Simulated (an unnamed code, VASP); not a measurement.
Ta2N: VASP beside the unnamed code

File INCAR:

```
SYSTEM = Ta2N
ALGO = Normal
EDIFF = 1E-7
EDIFFG = -0.01
ENCUT = 600
GGA = PS
IBRION = 2
ISIF = 3
ISMEAR = -1
LASPH = .True.
LCHARG = .False.
LDAU = .True.
LDAUJ = 0 0
LDAUL = 2 -1
LDAUPRINT = 1
LDAUTYPE = 2
LDAUU = 5 0
LMAXMIX = 4
LREAL = .False.
LWAVE = .False.
NELM = 150
NSW = 60
PREC = Accurate
SIGMA = 0.05
```

File KPOINTS:

```
k-points
0
Gamma
  10 10 6
  0 0 0
```

The input POSCAR:

```
Ta2N
1.0
    3.1128615060      0.0000000000      0.0000000000
   -1.5564307530      2.6958171426      0.0000000000
    0.0000000000      0.0000000000      4.8698410000
Ta N
2 1
Direct
    0.3333333333      0.6666666667      0.2547110000
    0.6666666667      0.3333333333      0.7452890000
    0.0000000000      0.0000000000      0.0000000000
```

Contents of input.yaml:

```yaml
crystal:
  lattice:
    - [3.112861506, 0.0, 0.0]
    - [-1.556430753, 2.6958171426, 0.0]
    - [0.0, 0.0, 4.869841]
  atoms:
    - { symbol: Ta, position: [0.3333333333, 0.6666666667, 0.254711] }
    - { symbol: Ta, position: [0.6666666667, 0.3333333333, 0.745289] }
    - { symbol: "N", position: [0.0, 0.0, 0.0] }
hamiltonian:
  xc: pbesol
  pseudopotentials: { kind: paw }
  hubbard: { sites: [{ species: Ta, l: d, u_eff: 5.0 }] }
kpoints:
  mp_grid: { grid: [10, 10, 6] }
scf:
  occupations: { method: fermi_dirac, width: 0.05 }
output:
  forces: true
  stress: true
  eigenvalues: true
relax:
  f_tol: 0.01
  max_steps: 40
  cell: { stress_tol: 0.05 }
```

Alike in both runs: task relaxation of cell and atoms; functional PBEsol; k mesh 10 × 10 × 6; occupations fermi-dirac, width 0.05 eV; no spin polarisation; Hubbard terms Ta d U = 5.0 eV.

```csv
,VASP,unnamed code
version,VASP 6.6.1,unnamed code
potentials or method,"VASP PAW PBE potentials, release 64 (Ta_pv, N)",unnamed-code PAW
plane-wave cutoff (eV),600,420
valence electrons in the cell,27,31
```

```csv
,VASP,unnamed code,unnamed code less VASP
"gap on the k mesh at the Fermi level, each at its own relaxed structure (eV)",none,none,-
relaxed volume (Å³/atom),13.85,13.33,-0.524
relaxed length of the cell vector where the two differ most in proportion (Å),3.100,3.049,-0.0511
```

VASP's potentials were made for PBE, not for PBEsol. The programs project onto different local orbitals, so the same U acts differently, and such runs can settle in different states. A gap of «none» marks a metal or a gap that the smearing closes. VASP's potentials hold 27 valence electrons a cell and the unnamed code's 31, so a difference there can come from the potentials and not from the codes.

Spin-orbit coupling is off throughout. Noted on the unnamed code's run: the plane-wave basis is chosen anew once the cell has moved, so the energies of steps on either side of that aren't comparable.

How long it took:

- unnamed code: 60 s of wall time on 2 threads of an Intel Xeon at 2.5 GHz (Skylake/Cascade Lake), started by `dft run input.yaml --threads 2 --pin off --max-ram 5632MiB --backend cpu --events-out ev --progress --plain --runs-dir out`.

Each time is that of a single run on a host shared with other jobs, which can slow it. The unnamed code's time covers its whole relaxation, of 9 steps. The unnamed code was a development build.
